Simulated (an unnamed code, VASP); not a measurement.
One calculation of WS2, two programs

```
S W
1.0
     3.18000    0.00000    0.00000
    -1.59000    2.75396    0.00000
     0.00000    0.00000   30.05000
S W
2 1
Direct
  0.33333 0.66667 0.38440
  0.33333 0.66667 0.48915
  0.66667 0.33333 0.43677
```

Alike in both runs: functional PBE; k mesh 12 × 12 × 1; no spin polarisation.

The unnamed code relaxed the structure, and its values are those at the end. VASP's run is a single point on that final structure, the one shown.

|  | VASP | unnamed code |
| --- | --- | --- |
| version | VASP 6.6.1 | unnamed code |
| potentials or method | VASP PAW PBE potentials, release 64 (S, W_sv), cutoff 400 eV | plane-wave PAW, scalar-relativistic |
| occupations | gaussian, width 0.05 eV | gaussian, width 0.02 eV |
| valence electrons in the cell | 26 | 26 |

```tsv
	VASP	unnamed code	unnamed code less VASP
gap on the k mesh at the Fermi level (eV)	1.84	1.84	-0.003
```

The unnamed code's warnings: slab cell height set, stress scf threshold loose.

Neither program's run includes spin-orbit coupling.

Time and hardware:

- unnamed code: 5 s of wall time on 8 threads of an Intel Xeon at 2.6 GHz (Ice Lake), started by `dft run input.yaml --threads 8 --pin off --max-ram 20480MiB --backend cpu --events-out ev --progress --plain --runs-dir out`.

Each run was timed once on a shared host, so it is rough. The unnamed code's time covers its whole relaxation, of 4 steps. The unnamed code was a development build.
